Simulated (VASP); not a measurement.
# MgO in VASP: a series of runs

Runs on MgO. Level: PBE+D3(BJ). Tasks: single point.

Program: VASP 6.6.1. These are calculated values, not measurements. Logs are shortened: lines on timing, memory, paths and dates and some standing lists are left out, and cuts for length are marked.

## (1) The cell of the first run

The cell holds a slab with vacuum, 4 atoms: a = 3.295 Å, b = 3.295 Å, c = 17.500 Å, α = 90.00°, β = 90.00°, γ = 120.00°.

## (2) Single point, PBE+D3(BJ)

INCAR reads:

```
SYSTEM = MgO
PREC = Accurate
ENCUT = 520
EDIFF = 1E-6
ISMEAR = 0
SIGMA = 0.05
LREAL = .False.
LASPH = .True.
NELM = 120
ALGO = Normal
ISIF = 2
LWAVE = .False.
LCHARG = .False.
LDIPOL = .True.
IDIPOL = 3
DIPOL = 0.5 0.5 0.391
GGA = PE
IVDW = 12
NBANDS = 16
GGA_COMPAT = .False.
NELMDL = -8
```

KPOINTS reads:

```
Automatic mesh
0
Gamma
  9 9 1
  0 0 0
```

POSCAR reads:

```
MgO
1.0
    3.2945171183      0.0000000000      0.0000000000
   -1.6472585592      2.8531355176      0.0000000000
    0.0000000000      0.0000000000     17.5000000000
Mg O
2 2
Direct
    0.3333333333      0.6666666667      0.2571428571
    0.3333333333      0.6666666667      0.5257142857
    0.6666666667      0.3333333333      0.2571428571
    0.0000000000      1.0000000000      0.5257142857
```

Potentials or basis: VASP PAW PBE potentials, release 64 (Mg, O).

Run with:

```console
$ cat potpaw_PBE.64/Mg/POTCAR potpaw_PBE.64/O/POTCAR > POTCAR
$ mpirun -np 1 vasp_std > vasp.out
```

OUTCAR:

```text
SYSTEM = MgO
   PREC = Accurate
   ENCUT = 520
   EDIFF = 1E-6
   ISMEAR = 0
   LREAL = .False.
   LASPH = .True.
   NELM = 120
   ISIF = 2
   GGA = PE
   IVDW = 12
   NELMDL = -8
 IVDW          = 12

 ion  position               nearest neighbor table
   1  0.333  0.667  0.257-   3 1.90   3 1.90   3 1.90
   2  0.333  0.667  0.526-   4 1.90   4 1.90   4 1.90
   3  0.667  0.333  0.257-   1 1.90   1 1.90   1 1.90
   4  0.000  0.000  0.526-   2 1.90   2 1.90   2 1.90

  LATTYP: Found a hexagonal cell.
 ALAT       =     3.2945171183
 C/A-ratio  =     5.3118558416

  Lattice vectors:

 A1 = (   3.2945171183,   0.0000000000,   0.0000000000)
 A2 = (  -1.6472585592,   2.8531355176,   0.0000000000)
 A3 = (   0.0000000000,   0.0000000000,  17.5000000000)

Analysis of symmetry for initial positions (statically):
=====================================================================
 Subroutine PRICEL returns:
 Original cell was already a primitive cell.

 Routine SETGRP: Setting up the symmetry group for a
 hexagonal supercell.

 Subroutine GETGRP returns: Found 12 space group operations
 (whereof  6 operations were pure point group operations)
 out of a pool of 24 trial point group operations.

The static configuration has the point symmetry C_3v.
 The point group associated with its full space group is D_3d.

Analysis of symmetry for dynamics (positions and initial velocities):
=====================================================================
 Subroutine PRICEL returns:
 Original cell was already a primitive cell.

 Routine SETGRP: Setting up the symmetry group for a
 hexagonal supercell.

 Subroutine GETGRP returns: Found 12 space group operations
 (whereof  6 operations were pure point group operations)
 out of a pool of 24 trial point group operations.

The dynamic configuration has the point symmetry C_3v.
 The point group associated with its full space group is D_3d.

 Subroutine INISYM returns: Found 12 space group operations
 (whereof  6 operations are pure point group operations),
 and found     1 'primitive' translations

----------------------------------------------------------------------------------------

                                     Primitive cell

  volume of cell :     164.4948

  direct lattice vectors                    reciprocal lattice vectors
     3.294517118  0.000000000  0.000000000     0.303534620  0.175245794  0.000000000
    -1.647258559  2.853135518  0.000000000     0.000000000  0.350491589  0.000000000
     0.000000000  0.000000000 17.500000000     0.000000000  0.000000000  0.057142857

  length of vectors
     3.294517118  3.294517118 17.500000000     0.350491589  0.350491589  0.057142857

  position of ions in fractional coordinates (direct lattice)
     0.333333333  0.666666667  0.257142857
     0.333333333  0.666666667  0.525714286
     0.666666667  0.333333333  0.257142857
     0.000000000  0.000000000  0.525714286

  ion indices of the primitive-cell ions
   primitive index   ion index
                 1           1
                 2           2
                 3           3
                 4           4

----------------------------------------------------------------------------------------

 KPOINTS: Automatic mesh

Automatic generation of k-mesh.
 Grid dimensions read from file:
 generate k-points for:    9    9    1

 Generating k-lattice:

  Cartesian coordinates                     Fractional coordinates (reciprocal lattice)
     0.033726069  0.019471755  0.000000000     0.111111111 -0.000000000  0.000000000
     0.000000000  0.038943510  0.000000000     0.000000000  0.111111111  0.000000000
     0.000000000  0.000000000  0.057142857     0.000000000  0.000000000  1.000000000

  Length of vectors
     0.038943510  0.038943510  0.057142857

  Shift w.r.t. Gamma in fractional coordinates (k-lattice)
     0.000000000  0.000000000  0.000000000

 Subroutine IBZKPT returns following result:
 ===========================================

 Found     12 irreducible k-points:

 Following reciprocal coordinates:
            Coordinates               Weight
  0.000000  0.000000  0.000000      1.000000
  0.111111 -0.000000  0.000000      6.000000
  0.222222 -0.000000  0.000000      6.000000
  0.333333 -0.000000  0.000000      6.000000
  0.444444 -0.000000  0.000000      6.000000
  0.111111  0.111111  0.000000      6.000000
  0.222222  0.111111  0.000000     12.000000
  0.333333  0.111111  0.000000     12.000000
  0.444444  0.111111  0.000000      6.000000
  0.222222  0.222222  0.000000      6.000000
  0.333333  0.222222  0.000000     12.000000
  0.333333  0.333333  0.000000      2.000000
   k-points           NKPTS =     12   k-points in BZ     NKDIM =     12   number of bands    NBANDS=     16
   number of dos      NEDOS =    301   number of ions     NIONS =      4
   total plane-waves  NPLWV = 109760
   dimension x,y,z NGX =    28 NGY =   28 NGZ =  140
   dimension x,y,z NGXF=    56 NGYF=   56 NGZF=  280
   ions per type =               2   2
   NGX,Y,Z   is equivalent  to a cutoff of  14.13, 14.13, 13.30 a.u.
   NGXF,Y,Z  is equivalent  to a cutoff of  28.26, 28.26, 26.60 a.u.
 SYSTEM =  MgO
   PREC   = accura    normal or accurate (medium, high low for compatibility)
   ISTART =      0    job   : 0-new  1-cont  2-samecut
   ICHARG =      2    charge: 1-file 2-atom 10-const
   ISPIN  =      1    spin polarized calculation?
   LNONCOLLINEAR =      F non collinear calculations
   LSORBIT =      F    spin-orbit coupling
   LASPH  =      T    aspherical Exc in radial PAW
   ENCUT  =  520.0 eV  38.22 Ry    6.18 a.u.   6.13  6.13 32.54*2*pi/ulx,y,z
   NELM   =    120;   NELMIN=  2; NELMDL= -8     # of ELM steps
   EDIFF  = 0.1E-05   stopping-criterion for ELM
   LREAL  =      F    real-space projection
   EDIFFG = 0.1E-04   stopping-criterion for IOM
   NSW    =      0    number of steps for IOM
   IBRION =     -1    ionic relax: 0-MD 1-quasi-New 2-CG
   NFREE  =      0    steps in history (QN), initial steepest desc. (CG)
   ISIF   =      2    stress and relaxation
   ISYM   =      2    0-nonsym 1-usesym 2-fastsym
   POTIM  = 0.5000    time-step for ionic-motion
   TEBEG  =    0.0;   TEEND  =   0.0 temperature during run
   PSTRESS=    0.0 pullay stress
   NELECT =      16.0000    total number of electrons
   NUPDOWN=      -1.0000    fix difference up-down
   EMIN   =  10.00;   EMAX   =-10.00  energy-range for DOS
   EFERMI =   0.00;   METHOD = LEGACY
   ISMEAR =     0;   SIGMA  =   0.05  broadening in eV -4-tet -1-fermi 0-gaus
   EFERMI_NEDOS =   21; number of points for ismear=-14 and -15
   IALGO  =     38    algorithm
   IMIX   =      4    mixing-type and parameters
     AMIX     =   0.40;   BMIX     =  1.00
     AMIX_MAG =   1.60;   BMIX_MAG =  1.00
  volume/ion in A,a.u.               =      41.12       277.52
  Fermi-wavevector in a.u.,A,eV,Ry     =   0.752889  1.422753  7.712344  0.566841
  Thomas-Fermi vector in A             =   1.850203
   LORBIT       =      0    0 simple, 1 ext, 2 COOP (PROOUT), +10 PAW based schemes
   GGA     = PE    functional components
   LHFCALC =     F    Hartree Fock is set to
   AEXX    =    0.0000 exact exchange contribution
   IVDW    =    12    specifies the selected vdW correction
   LEPSILON=     F    determine dielectric tensor
   LRPA    =     F    only Hartree local field effects (RPA)
 non-spin polarized calculation
 Gauss-broadening in eV      SIGMA  =   0.05
  energy-cutoff  :      520.00
  volume of cell :      164.49
 maximum number of plane-waves:      4470
 NGX is ok and might be reduce to    28
   NGX = 13   NGY = 13   NGZ = 65

 dipolmoment           0.000000      0.000000     -0.000009 electrons x Angstroem

 number of electron      16.0000000 magnetization

 dipolmoment           0.000000      0.000000      0.000002 electrons x Angstroem

 Free energy of the ion-electron system (eV)
  ---------------------------------------------------
  ext. energy  EPLUGINS =         0.00000000
  ---------------------------------------------------
  free energy    TOTEN  =       -21.96603476 eV

  energy without entropy =      -21.96603476  energy(sigma->0) =      -21.96603476

 E-fermi :  -3.3985     XC(G=0):  -3.8995

 val. band max:       -3.6600868641   @ k =   0.3333   0.3333   0.0000
 cond. band min:      -0.6191342069   @ k =   0.0000   0.0000   0.0000
 fundamental gap:      3.0409526573
 Fermi energy:        -3.3984906441

 k-point     1 :       0.0000    0.0000    0.0000
  band No.  band energies     occupation
      1     -19.0093      2.00000
      2     -19.0053      2.00000
      3      -4.7452      2.00000
      4      -4.4952      2.00000
      5      -3.9870      2.00000
      6      -3.9870      2.00000
[... 8 lines left out ...]
     15       4.8979      0.00000
     16       7.6519      0.00000

 k-point     2 :       0.1111   -0.0000    0.0000
  band No.  band energies     occupation
      1     -18.9631      2.00000
      2     -18.9592      2.00000
      3      -4.6506      2.00000
      4      -4.4215      2.00000
      5      -4.3146      2.00000
      6      -4.2949      2.00000
[... 8 lines left out ...]
     15       5.1561      0.00000
     16       7.8328      0.00000

 k-point     3 :       0.2222   -0.0000    0.0000
  band No.  band energies     occupation
      1     -18.8435      2.00000
      2     -18.8405      2.00000
      3      -4.9886      2.00000
      4      -4.9627      2.00000
      5      -4.3849      2.00000
      6      -4.1977      2.00000
[... 8 lines left out ...]
     15       5.8399      0.00000
     16       7.9794      0.00000
[... 134 lines left out ...]
 k-point    11 :       0.3333    0.2222    0.0000
  band No.  band energies     occupation
      1     -18.5693      2.00000
      2     -18.5686      2.00000
      3      -5.6540      2.00000
      4      -5.6395      2.00000
      5      -4.8015      2.00000
      6      -4.7933      2.00000
[... 8 lines left out ...]
     15       6.4497      0.00000
     16       6.5119      0.00000

 k-point    12 :       0.3333    0.3333    0.0000
  band No.  band energies     occupation
      1     -18.5445      2.00000
      2     -18.5445      2.00000
      3      -5.3401      2.00000
      4      -5.3401      2.00000
      5      -5.2615      2.00000
      6      -5.2388      2.00000
[... 8 lines left out ...]
     15       5.7292      0.00000
     16       6.9367      0.00000

------------------------ aborting loop because EDIFF is reached ----------------------------------------

 vacuum level on the upper side and lower side of the slab       (xc-potential included)        -0.011        -0.011

 Edisp (eV)   -0.38697

 E8    (eV) :    -0.1547

  FORCE on cell =-STRESS in cart. coord.  units (eV):
  Direction    XX          YY          ZZ          XY          YZ          ZX
  --------------------------------------------------------------------------------------
  -------------------------------------------------------------------------------------
  Total      -0.14882    -0.14882    -0.27654     0.00000    -0.00000     0.00000
  in kB      -1.44949    -1.44949    -2.69351     0.00000    -0.00000     0.00000
  external pressure =       -1.86 kB  Pullay stress =        0.00 kB

 VOLUME and BASIS-vectors are now :
 -----------------------------------------------------------------------------
  energy-cutoff  :      520.00
  volume of cell :      164.49
      direct lattice vectors                 reciprocal lattice vectors
     3.294517118  0.000000000  0.000000000     0.303534620  0.175245794  0.000000000
    -1.647258559  2.853135518  0.000000000     0.000000000  0.350491589  0.000000000
     0.000000000  0.000000000 17.500000000     0.000000000  0.000000000  0.057142857

 POSITION                                       TOTAL-FORCE (eV/Angst)
 -----------------------------------------------------------------------------------
     -0.00000      1.90209      4.50000         0.000000      0.000000      0.044089
     -0.00000      1.90209      9.20000        -0.000000     -0.000000     -0.044089
      1.64726      0.95105      4.50000        -0.000000      0.000000      0.004035
      0.00000      0.00000      9.20000         0.000000      0.000000     -0.004035
 -----------------------------------------------------------------------------------
    total drift:                               -0.000000      0.000000      0.000016

  FREE ENERGIE OF THE ION-ELECTRON SYSTEM (eV)
  ---------------------------------------------------
  free  energy   TOTEN  =       -22.3530058380 eV

  energy  without entropy=      -22.3530058380  energy(sigma->0) =      -22.35300584

 vacuum level on the upper side and lower side of the slab         1.873         1.872
```

Wall time 38 s (1 thread of Intel Xeon 8481C, shared host); peak memory 0.32 GiB.

Results:

```
Free energy                : -22.3530 eV
Largest force              : 0.044 eV/Å
Band gap on the k mesh     : 3.04 eV (least direct gap 3.37 eV)
Dispersion energy per atom : -0.097 eV
```

Forces on the atoms (eV/Å):
```
Mg   0.000  0.000  0.044
Mg   0.000  0.000 -0.044
O    0.000  0.000  0.004
O    0.000  0.000 -0.004
```

Levels at points of the mesh, in eV from the valence-band top:
```csv
k point,band 6,band 7,band 8,band 9,band 10,band 11
"(0.00, 0.00, 0.00)",-0.33,-0.33,-0.33,3.04,3.92,5.05
```

## (3) Single point, PBE+D3(BJ) (layers slid over each other)

INCAR reads:

```
SYSTEM = MgO
PREC = Accurate
ENCUT = 520
EDIFF = 1E-6
ISMEAR = 0
SIGMA = 0.05
LREAL = .FALSE.
LASPH = .TRUE.
NELM = 120
ALGO = Normal
ISIF = 2
LWAVE = .FALSE.
LCHARG = .FALSE.
LDIPOL = .TRUE.
IDIPOL = 3
DIPOL = 0.5 0.5 0.372
GGA = PE
IVDW = 12
NBANDS = 16
GGA_COMPAT = .FALSE.
NELMDL = -8
```

KPOINTS reads:

```
Automatic mesh
0
G
  9 9 1
  0 0 0
```

POSCAR reads:

```
MgO
1.0
    3.2945171183      0.0000000000      0.0000000000
   -1.6472585592      2.8531355176      0.0000000000
    0.0000000000      0.0000000000     17.5000000000
Mg O
2 2
Direct
    0.3333333333      0.6666666667      0.2571428571
    0.6666666667      0.3333333333      0.4868571429
    0.6666666667      0.3333333333      0.2571428571
    0.3333333333      0.6666666667      0.4868571429
```

Potentials or basis: VASP PAW PBE potentials, release 64 (Mg, O).

Run with:

```console
$ cat potpaw_PBE.64/Mg/POTCAR potpaw_PBE.64/O/POTCAR > POTCAR
$ mpirun -np 1 vasp_std > vasp.out
```

It took 80 s on 1 thread of Intel Xeon 8481C, shared host; peak memory 0.32 GiB.

Results (log left out):

```yaml
Free_energy: -22.4426 eV
Largest_force: 0.153 eV/Å
Band_gap_on_the_k_mesh: 3.04 eV (least direct gap 3.35 eV)
Dispersion_energy_per_atom: -0.107 eV
```

Forces in eV/Å, atoms in the order of the input:
```
Mg   0.000  0.000  0.153
Mg   0.000  0.000 -0.153
O    0.000  0.000  0.013
O    0.000  0.000 -0.013
```

Levels at points of the mesh, in eV from the valence-band top:
| k point | band 6 | band 7 | band 8 | band 9 | band 10 | band 11 |
| --- | --- | --- | --- | --- | --- | --- |
| (0.00, 0.00, 0.00) | -0.32 | -0.31 | -0.31 | 3.04 | 4.12 | 5.17 |

Caveat: the cell differs from its parent crystal (layers slid over each other).

(Part 1 of 2 ends here.)
